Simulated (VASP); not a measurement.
# Rb7Cl8 (a cell with a defect) in VASP: single point with PBE

Aim: the single point of Rb7Cl8 (a cell with a defect) with PBE.

Program: VASP 6.6.1. These are calculated values, not measurements. Logs are shortened: lines on timing, memory, paths and dates and some standing lists are left out, and cuts for length are marked.

**1. The cell of the first run**

The cell holds a defect, 15 atoms: a = 9.493 Å, b = 9.493 Å, c = 9.493 Å, α = 60.00°, β = 60.00°, γ = 60.00°.

**2. Single point, PBE**

INCAR reads:

```
ALGO = Normal ; EDIFF = 1E-6
ENCUT = 400 ; GGA = PE
GGA_COMPAT = F ; ISIF = 2
ISMEAR = -1 ; LASPH = T
LCHARG = T ; LELF = T
LREAL = F ; LVHAR = T
LWAVE = F ; NBANDS = 72
NELM = 120 ; PREC = Accurate
SIGMA = 0.05
```

KPOINTS reads:

```
k-points
0
Gamma
  1 1 1
```

POSCAR reads:

```
Rb7Cl8
1.0
    0.0000000000      6.7126200000      6.7126200000
    6.7126200000      0.0000000000      6.7126200000
    6.7126200000      6.7126200000      0.0000000000
Rb Cl
7 8
Direct
    0.1932330446     -0.2867434772     -0.1290107290
   -0.0460550426      0.3937136319      0.0188674467
    0.0618387455      0.7760159222      0.2813208553
    0.5953860043     -0.0679913357      0.1013911111
    0.1275582410      0.1980076334      0.4143464102
    0.6611650890      0.4505170857     -0.2302603156
    0.4810789230      0.2751086759      0.5819188335
    0.3825108527      0.2723154297      0.0235452029
    0.0701961380      0.3510849713      0.6742672757
    0.5314169430      0.5256218883      0.0829035459
    0.2882257598      0.7233315755      0.5024938102
    0.7700718944      0.0380328396      0.2701776654
    0.8840512348     -0.0064952284      0.6524278151
    0.8280969279      0.5993039975      0.2898123237
    0.2953392267      1.0381341414      0.9729286031
```

Potentials or basis: VASP PAW PBE potentials, release 64 (Rb_sv, Cl).

Run with:

```sh
$ cat potpaw_PBE.64/Rb_sv/POTCAR potpaw_PBE.64/Cl/POTCAR > POTCAR
$ mpirun -np 1 vasp_gam > vasp.out
```

OUTCAR:

```text
EDIFF = 1E-6
   ENCUT = 400
   GGA = PE
   ISIF = 2
   ISMEAR = -1
   LASPH = T
   LREAL = F
   NELM = 120
   PREC = Accurate

 ion  position               nearest neighbor table
   1  0.193  0.713  0.871-  11 3.11   8 3.44  13 3.57   3 3.72   6 3.73  14 3.83  10 3.83   2 3.97
                             5 4.50   4 4.65   7 4.98   5 5.05
   2  0.954  0.394  0.019-   9 3.06  15 3.35  10 3.37  14 3.39   8 3.65  12 3.72   1 3.97   5 4.05
                             6 4.17   7 4.67   4 4.72   3 4.86   7 5.00   4 5.62
   3  0.062  0.776  0.281-  12 2.65  14 3.34  15 3.38  11 3.42   1 3.72  10 3.81   9 3.89  13 4.17
                             5 4.75   4 4.82   2 4.86   6 5.03   7 5.05   5 5.14   4 5.20   7 5.71
   4  0.595  0.932  0.101-   8 2.76  14 3.06  15 3.16  12 3.50  13 3.67  11 3.75   5 4.24   6 4.49
                             1 4.65   7 4.68   2 4.72   3 4.82   3 5.20   2 5.62   6 5.80
   5  0.128  0.198  0.414-  13 3.02   9 3.15   8 3.20  14 3.47  11 3.74   2 4.05   4 4.24   6 4.39
                             1 4.50   3 4.75   7 4.83   1 5.05   3 5.14   7 5.26
   6  0.661  0.451  0.770-  10 2.91   8 3.11   9 3.23  14 3.72   1 3.73   2 4.17   7 4.21  13 4.22
                             5 4.39   4 4.49   3 5.03   4 5.80
   7  0.481  0.275  0.582-   9 3.30  15 3.32  11 3.52  13 3.57  12 3.70   8 3.80  10 3.99   6 4.21
                             2 4.67   4 4.68   5 4.83   1 4.98   2 5.00   3 5.05   5 5.26   3 5.71
   8  0.383  0.272  0.024-   4 2.76   6 3.11   5 3.20   1 3.44   2 3.65   7 3.80
   9  0.070  0.351  0.674-   2 3.06   5 3.15   6 3.23   7 3.30   3 3.89
  10  0.531  0.526  0.083-   6 2.91   2 3.37   3 3.81   1 3.83   7 3.99
  11  0.288  0.723  0.502-   1 3.11   3 3.42   7 3.52   5 3.74   4 3.75
  12  0.770  0.038  0.270-   3 2.65   4 3.50   7 3.70   2 3.72
  13  0.884  0.994  0.652-   5 3.02   1 3.57   7 3.57   4 3.67   3 4.17   6 4.22
  14  0.828  0.599  0.290-   4 3.06   3 3.34   2 3.39   5 3.47   6 3.72   1 3.83
  15  0.295  0.038  0.973-   4 3.16   7 3.32   2 3.35   3 3.38

  LATTYP: Found a face centered cubic cell.
 ALAT       =    13.4252400000

  Lattice vectors:

 A1 = (   0.0000000000,   6.7126200000,   6.7126200000)
 A2 = (   6.7126200000,   0.0000000000,   6.7126200000)
 A3 = (   6.7126200000,   6.7126200000,   0.0000000000)

Analysis of symmetry for initial positions (statically):
=====================================================================
 Subroutine PRICEL returns:
 Original cell was already a primitive cell.

 Routine SETGRP: Setting up the symmetry group for a
 face centered cubic supercell.

 Subroutine GETGRP returns: Found  1 space group operations
 (whereof  1 operations were pure point group operations)
 out of a pool of 48 trial point group operations.

The static configuration has the point symmetry C_1 .

Analysis of symmetry for dynamics (positions and initial velocities):
=====================================================================
 Subroutine PRICEL returns:
 Original cell was already a primitive cell.

 Routine SETGRP: Setting up the symmetry group for a
 face centered cubic supercell.

 Subroutine GETGRP returns: Found  1 space group operations
 (whereof  1 operations were pure point group operations)
 out of a pool of 48 trial point group operations.

The dynamic configuration has the point symmetry C_1 .

 Subroutine INISYM returns: Found  1 space group operations
 (whereof  1 operations are pure point group operations),
 and found     1 'primitive' translations

----------------------------------------------------------------------------------------

                                     Primitive cell

  volume of cell :     604.9315

  direct lattice vectors                    reciprocal lattice vectors
     0.000000000  6.712620000  6.712620000    -0.074486564  0.074486564  0.074486564
     6.712620000  0.000000000  6.712620000     0.074486564 -0.074486564  0.074486564
     6.712620000  6.712620000  0.000000000     0.074486564  0.074486564 -0.074486564

  length of vectors
     9.493078243  9.493078243  9.493078243     0.129014514  0.129014514  0.129014514

  position of ions in fractional coordinates (direct lattice)
     0.193233045  0.713256523  0.870989271
     0.953944957  0.393713632  0.018867447
     0.061838745  0.776015922  0.281320855
     0.595386004  0.932008664  0.101391111
     0.127558241  0.198007633  0.414346410
     0.661165089  0.450517086  0.769739684
     0.481078923  0.275108676  0.581918833
     0.382510853  0.272315430  0.023545203
     0.070196138  0.351084971  0.674267276
     0.531416943  0.525621888  0.082903546
     0.288225760  0.723331575  0.502493810
     0.770071894  0.038032840  0.270177665
     0.884051235  0.993504772  0.652427815
     0.828096928  0.599303998  0.289812324
     0.295339227  0.038134141  0.972928603

  ion indices of the primitive-cell ions
   primitive index   ion index
                 1           1
                 2           2
                 3           3
                 4           4
                 5           5
                 6           6
                 7           7
                 8           8
                 9           9
                10          10
                11          11
                12          12
                13          13
                14          14
                15          15

----------------------------------------------------------------------------------------

 KPOINTS: k-points

Automatic generation of k-mesh.
 Grid dimensions read from file:
 generate k-points for:    1    1    1

 Generating k-lattice:

  Cartesian coordinates                     Fractional coordinates (reciprocal lattice)
    -0.074486564  0.074486564  0.074486564     1.000000000  0.000000000  0.000000000
     0.074486564 -0.074486564  0.074486564     0.000000000  1.000000000  0.000000000
     0.074486564  0.074486564 -0.074486564     0.000000000  0.000000000  1.000000000

  Length of vectors
     0.129014514  0.129014514  0.129014514

  Shift w.r.t. Gamma in fractional coordinates (k-lattice)
     0.000000000  0.000000000  0.000000000

 Subroutine IBZKPT returns following result:
 ===========================================

 Found      1 irreducible k-points:

 Following reciprocal coordinates:
            Coordinates               Weight
  0.000000  0.000000  0.000000      1.000000
   k-points           NKPTS =      1   k-points in BZ     NKDIM =      1   number of bands    NBANDS=     72
   number of dos      NEDOS =    301   number of ions     NIONS =     15
   total plane-waves  NPLWV = 262144
   dimension x,y,z NGX =    64 NGY =   64 NGZ =   64
   dimension x,y,z NGXF=   128 NGYF=  128 NGZF=  128
   ions per type =               7   8
   NGX,Y,Z   is equivalent  to a cutoff of  11.21, 11.21, 11.21 a.u.
   NGXF,Y,Z  is equivalent  to a cutoff of  22.42, 22.42, 22.42 a.u.
 SYSTEM =  unknown system
   PREC   = accura    normal or accurate (medium, high low for compatibility)
   ISTART =      0    job   : 0-new  1-cont  2-samecut
   ICHARG =      2    charge: 1-file 2-atom 10-const
   ISPIN  =      1    spin polarized calculation?
   LNONCOLLINEAR =      F non collinear calculations
   LSORBIT =      F    spin-orbit coupling
   LASPH  =      T    aspherical Exc in radial PAW
   ENCUT  =  400.0 eV  29.40 Ry    5.42 a.u.  15.48 15.48 15.48*2*pi/ulx,y,z
   NELM   =    120;   NELMIN=  2; NELMDL= -5     # of ELM steps
   EDIFF  = 0.1E-05   stopping-criterion for ELM
   LREAL  =      F    real-space projection
   EDIFFG = 0.1E-04   stopping-criterion for IOM
   NSW    =      0    number of steps for IOM
   IBRION =     -1    ionic relax: 0-MD 1-quasi-New 2-CG
   NFREE  =      0    steps in history (QN), initial steepest desc. (CG)
   ISIF   =      2    stress and relaxation
   ISYM   =      2    0-nonsym 1-usesym 2-fastsym
   POTIM  = 0.5000    time-step for ionic-motion
   TEBEG  =    0.0;   TEEND  =   0.0 temperature during run
   PSTRESS=    0.0 pullay stress
   NELECT =     119.0000    total number of electrons
   NUPDOWN=      -1.0000    fix difference up-down
   EMIN   =  10.00;   EMAX   =-10.00  energy-range for DOS
   EFERMI =   0.00;   METHOD = LEGACY
   ISMEAR =    -1;   SIGMA  =   0.05  broadening in eV -4-tet -1-fermi 0-gaus
   EFERMI_NEDOS =   21; number of points for ismear=-14 and -15
   IALGO  =     38    algorithm
   IMIX   =      4    mixing-type and parameters
     AMIX     =   0.40;   BMIX     =  1.00
     AMIX_MAG =   1.60;   BMIX_MAG =  1.00
  volume/ion in A,a.u.               =      40.33       272.15
  Fermi-wavevector in a.u.,A,eV,Ry     =   0.952113  1.799232 12.333938  0.906519
  Thomas-Fermi vector in A             =   2.080646
   LORBIT       =      0    0 simple, 1 ext, 2 COOP (PROOUT), +10 PAW based schemes
   GGA     = PE    functional components
   LHFCALC =     F    Hartree Fock is set to
   AEXX    =    0.0000 exact exchange contribution
   IVDW    =     0    specifies the selected vdW correction
   LEPSILON=     F    determine dielectric tensor
   LRPA    =     F    only Hartree local field effects (RPA)
 non-spin polarized calculation
  energy-cutoff  :      400.00
  volume of cell :      604.93
 maximum number of plane-waves:      5485
 NGX is ok and might be reduce to    64

 number of electron     119.0000001 magnetization

 Free energy of the ion-electron system (eV)
  ---------------------------------------------------
  ext. energy  EPLUGINS =         0.00000000
  ---------------------------------------------------
  free energy    TOTEN  =       -44.39358847 eV

  energy without entropy =      -44.26865776  energy(sigma->0) =      -44.33112312

 E-fermi :  -1.6821     XC(G=0):  -6.7919

 val. band max:       -1.7195346213   @ k =   0.0000   0.0000   0.0000
 cond. band min:       2.1333353151   @ k =   0.0000   0.0000   0.0000
 fundamental gap:      3.8528699364
 Fermi energy:        -1.6821099140

 k-point     1 :       0.0000    0.0000    0.0000
  band No.  band energies     occupation
      1     -27.6799      2.00000
      2     -26.9166      2.00000
      3     -26.7511      2.00000
      4     -26.7055      2.00000
      5     -26.6619      2.00000
      6     -26.1976      2.00000
[... 63 lines left out ...]
     70       5.0566      0.00000
     71       5.1086      0.00000
 [bands above 71 left out]

------------------------ aborting loop because EDIFF is reached ----------------------------------------

  FORCE on cell =-STRESS in cart. coord.  units (eV):
  Direction    XX          YY          ZZ          XY          YZ          ZX
  --------------------------------------------------------------------------------------
  -------------------------------------------------------------------------------------
  Total        5.0033191      5.1076556      0.3807166     -2.8669050      0.5854679      1.0387402
  in kB       13.2514254     13.5277635      1.0083382     -7.5930752      1.5506276      2.7511314
  external PRESSURE =       9.2625091 kB  Pullay stress =       0.0000000 kB

 VOLUME and BASIS-vectors are now :
 -----------------------------------------------------------------------------
  energy-cutoff  :      400.00
  volume of cell :      604.93
      direct lattice vectors                 reciprocal lattice vectors
     0.000000000  6.712620000  6.712620000    -0.074486564  0.074486564  0.074486564
     6.712620000  0.000000000  6.712620000     0.074486564 -0.074486564  0.074486564
     6.712620000  6.712620000  0.000000000     0.074486564  0.074486564 -0.074486564

 POSITION                                       TOTAL-FORCE (eV/Angst)
 -----------------------------------------------------------------------------------
     10.63444      7.14372      6.08492         0.191994     -0.176554      0.003112
      2.76950      6.53012      9.04632         0.041156      0.046344     -0.369279
      7.09750      2.30350      5.62420        -0.794071      1.787513      0.091775
      6.93682      4.67720     10.25282        -0.815121      0.800671     -0.438521
      4.11050      3.63760      2.18540        -0.009841      0.042913      0.141761
      8.19112      9.60512      7.46230        -0.765937     -0.083028      0.465908
      5.75290      7.13550      5.07600        -0.213447     -0.118715      0.040050
      1.98600      2.72570      4.39560         1.066347     -1.161695      0.608055
      6.88280      4.99730      2.82790        -0.175846     -0.330638      0.086165
      4.08480      4.12370      7.09550         0.556227     -0.016758     -0.062334
      8.22850      5.30780      6.79020        -0.052764      0.299573      0.198969
      2.06890      6.98280      5.42450         1.262055     -1.584888     -0.048029
     11.04852     10.31380     12.60332         0.461906      0.112756     -0.377894
      5.96830      7.50410      9.58160        -0.490487      0.467059      0.002590
      6.78688      8.51340      2.23848        -0.262168     -0.084554     -0.342328
 -----------------------------------------------------------------------------------
    total drift:                               -0.000029      0.000095     -0.000047

  FREE ENERGIE OF THE ION-ELECTRON SYSTEM (eV)
  ---------------------------------------------------
  free  energy   TOTEN  =       -44.3935884711 eV

  energy  without entropy=      -44.2686577635  energy(sigma->0) =      -44.33112312
```

It took 2.1 min on 1 thread of Intel Xeon 8481C, shared host; peak memory 0.49 GiB.

What came out:

* Free energy: -44.3936 eV
* Pressure: 0.9 GPa
* Largest force: 2.027 eV/Å
* Band gap on the k mesh: zero (an odd number of electrons rules out a gap without spin polarisation)

Forces on the atoms (eV/Å):
```
Rb   0.192 -0.177  0.003
Rb   0.041  0.046 -0.369
Rb  -0.794  1.788  0.092
Rb  -0.815  0.801 -0.439
Rb  -0.010  0.043  0.142
Rb  -0.766 -0.083  0.466
Rb  -0.213 -0.119  0.040
Cl   1.066 -1.162  0.608
Cl  -0.176 -0.331  0.086
Cl   0.556 -0.017 -0.062
Cl  -0.053  0.300  0.199
Cl   1.262 -1.585 -0.048
Cl   0.462  0.113 -0.378
Cl  -0.490  0.467  0.003
Cl  -0.262 -0.085 -0.342
```

Levels at points of the mesh, in eV from the Fermi level:
```tsv
k point	band 56	band 57	band 58	band 59	band 60	band 61	band 62	band 63	band 64	band 65
(0.00, 0.00, 0.00)	-0.31	-0.28	-0.14	-0.10	-0.04	3.82	5.80	5.89	6.01	6.10
```

Caveat: the k points lie up to 0.81 Å⁻¹ apart, too coarse for converged energies and pressures of a metal; the atoms stand as in a frame of molecular dynamics; an odd number of electrons without spin polarisation forces a metal; a magnetic or distorted state may lie lower.

The gap in the log of VASP goes by the Fermi energy; the results here count the filled bands.